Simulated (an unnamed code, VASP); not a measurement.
# Ti5AlN6 in VASP and in the unnamed code

```
Ti Al N
1.0
     2.98035    0.00000    0.00000
    -1.49017    2.58106    0.00000
     0.00000    0.00000   14.69358
Ti Al N
5 1 6
Direct
  0.00000 0.00000 0.00000
  0.66667 0.33333 0.16877
  0.33333 0.66667 0.33218
  0.66667 0.33333 0.66782
  0.33333 0.66667 0.83123
  0.00000 0.00000 0.50000
  0.33333 0.66667 0.08369
  0.00000 0.00000 0.25186
  0.66667 0.33333 0.42268
  0.33333 0.66667 0.57732
  0.00000 0.00000 0.74814
  0.66667 0.33333 0.91631
```

Alike in both runs: functional PBE; k mesh 12 × 12 × 4; occupations gaussian, width 0.1 eV; no spin polarisation.

The unnamed code relaxed the structure, and its values are those at the end. VASP's run is a single point on that final structure, the one shown.

|  | VASP | unnamed code |
| --- | --- | --- |
| version | VASP 6.6.1 | unnamed code |
| potentials or method | VASP PAW PBE potentials, release 64 (Ti_sv, Al, N), cutoff 520 eV | scalar-relativistic, plane waves, PAW |
| valence electrons in the cell | 93 | 93 |

```csv
,VASP,unnamed code,unnamed code less VASP
gap on the k mesh at the Fermi level (eV),none,none,-
pressure (GPa),0.4,0.0,-0.35
rms of the force components (eV/Å),0.007,0.001,-0.0058
```

A gap of «none» marks a metal or a gap that the smearing closes.

Cost of the runs:

|  | VASP | unnamed code |
| --- | --- | --- |
| wall time | not given | 286 s |
| run on | 1 core | 1 thread |
| processor | Intel Xeon Platinum 8259CL (Skylake/Cascade Lake) | Intel Xeon at 2.5 GHz (Skylake/Cascade Lake) |
| launch command | `mpirun -np 1 vasp_std > vasp.out` | `dft run input.yaml --threads 1 --pin off --max-ram 2560MiB --backend cpu --events-out ev --progress --plain --runs-dir out` |

Each time is that of a single run on a host shared with other jobs, which can slow it. The unnamed code's time covers its whole relaxation, of 5 steps. The unnamed code was a development build.
